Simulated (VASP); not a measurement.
A run of VASP 6.6.1 is set up as follows.

Contents of INCAR:

```
SYSTEM = MgI2
PREC = Accurate
ENCUT = 600
EDIFF = 1E-6
ISMEAR = 0
SIGMA = 0.01
LREAL = .FALSE.
LASPH = .TRUE.
NELM = 120
ALGO = Normal
ISIF = 2
LWAVE = .FALSE.
LCHARG = .FALSE.
GGA = PS
NBANDS = 15
GGA_COMPAT = .FALSE.
```

KPOINTS

```
Automatic mesh
0
G
  6 6 4
  0 0 0
```

The input POSCAR:

```
MgI2
1.0
    4.1300349228      0.0000000000      0.0000000000
   -2.0650174614      3.5767151617      0.0000000000
    0.0000000000      0.0000000000      7.0219488644
Mg I
1 2
Direct
    0.0000000000      0.0000000000      0.0000000000
    0.3333333333      0.6666666667      0.2376775554
    0.6666666667      0.3333333333      0.7623224446
```

Potentials or basis: VASP PAW PBE potentials, release 64 (Mg, I).

Launch:

```console
$ cat potpaw_PBE.64/Mg/POTCAR potpaw_PBE.64/I/POTCAR > POTCAR
$ mpirun -np 1 vasp_std > vasp.out
```

(1) Estimate the band gap on the k mesh.

(2) Predict the largest force.

Answers

(1) 3.54 eV (least direct gap 3.69 eV).

(2) 0.006 eV/Å.

Caveat: the PAW data sets were made with another functional, which shifts forces and pressure a little; spin-orbit coupling is left out, which moves the levels of the heavy elements.

The PBEsol single point behind this (3 atoms in its input) took 77 s (wall time) on one MPI rank of Intel Xeon (Emerald Rapids). The host was shared, so the time is rough.
